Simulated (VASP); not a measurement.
Input of a VASP 6.6.1 run:

Contents of INCAR:

```
PREC = Accurate
ENCUT = 520
EDIFF = 1E-6
ISMEAR = -1
SIGMA = 0.05
LREAL = False
LASPH = True
NELM = 120
ALGO = Normal
ISIF = 2
LWAVE = False
LCHARG = False
GGA = PE
IVDW = 12
NELECT = 75.0
NBANDS = 54
GGA_COMPAT = False
```

The input KPOINTS:

```
Automatic mesh
0
Gamma
  1 1 1
```

Contents of POSCAR:

```
H7C2Cl
1.0
    8.4553600000      0.0000000000      0.0000000000
    0.0000000000      8.4553600000      0.0000000000
    0.0000000000      0.0000000000      8.4553600000
C Cl H
6 3 21
Direct
    0.8556111153      0.0412401128      0.3810600613
    0.5434186126      0.0624219430      0.5929966317
    0.5555056201      0.6655068501      0.0831188737
    0.9322015857      0.4414832721      0.3626102259
    0.1798622412      1.0042978655      0.7873940317
    0.9432241797      0.4028450592      0.9300491049
    0.9361399160     -0.0329022064      0.1944328804
    0.6476365288      0.0454977671      0.7763950914
    0.4394490595      0.7262020777      0.2482212466
    0.7656208606     -0.0475556333      0.4162093631
    0.9544596564      0.0373254362      0.4714642546
    0.8066953979      0.1638369035      0.3937620634
    0.5408048859      0.1668645687      0.5204036256
    0.5920859668     -0.0439248004      0.5135558983
    0.4196391401      0.0459826666      0.6283115089
    0.4827470386      0.5887862847      0.0083733868
    0.6099799417      0.7653843243      0.0434635545
    0.6494342050      0.5868703402      0.1128041857
    0.9125217613      0.5679947394      0.4064877190
    0.8178953942      0.3871981796      0.3506533134
    0.9844288120      0.3746617530      0.4650304659
    1.0025238429      0.4321755667      0.2531057223
    0.0840413655      1.0217542482      0.6950029331
    0.2473578890      0.9066320062      0.7296909889
    0.1389059721      0.9704731673      0.9104402415
    0.2386533512      1.1139206373      0.8085995156
    0.8613589486      0.5060695228      0.9742104417
    0.9262290429      0.2945587178      1.0036237369
    1.0536393483      0.4402414563      0.9278020096
    0.9147333762      0.3799010332      0.8111304545
```

Potentials or basis: VASP PAW PBE potentials, release 64 (C, Cl, H).

Run with:

```bash
$ cat potpaw_PBE.64/C/POTCAR potpaw_PBE.64/Cl/POTCAR potpaw_PBE.64/H/POTCAR > POTCAR
$ mpirun -np 1 vasp_gam > vasp.out
```

Estimate the largest force.

5.279 eV/Å.

Estimate the dispersion energy per atom.

-0.027 eV.

Forces on the atoms (eV/Å):
```
C   -0.624  1.338  3.661
C   -1.614 -2.598 -2.364
C   -0.158 -2.896 -0.841
C    0.554  0.457  0.884
C   -1.217 -0.905 -0.038
C   -4.839 -0.476  2.058
Cl   1.067 -0.979 -2.872
Cl   1.582  0.143  1.860
Cl  -1.538  0.744  2.425
H    0.381  0.203 -0.059
H   -0.425 -0.131 -0.534
H   -0.155 -0.360 -0.370
H    0.674  1.166 -0.177
H   -1.297  1.476  1.374
H    0.190 -0.383 -0.393
H   -0.240  0.484 -0.559
H    0.970  2.615 -1.816
H    0.912 -0.817  0.800
H    0.357 -0.832 -0.517
H   -0.696 -0.079 -0.435
H    0.097  0.475 -0.744
H   -0.128  0.083  0.473
H    0.360  0.007  1.123
H    0.144  0.336  0.594
H   -0.101 -0.180 -1.194
H    0.842  0.918 -0.405
H    0.968 -1.386 -0.632
H    0.087  0.449 -0.336
H    4.639  1.458  0.411
H   -0.794 -0.330 -1.376
```

Caveat: the k points lie up to 0.74 Å⁻¹ apart, too coarse for converged energies and pressures of a metal; the cell carries a net charge on a neutralising background, which shifts energy and pressure; an odd number of electrons without spin polarisation forces a metal; a magnetic or distorted state may lie lower.

Time and hardware: the PBE+D3(BJ) single point behind this (30 atoms in its input) needed 75 s (wall time) on one MPI rank of Intel Xeon 8481C. The host was shared, so the time is rough.
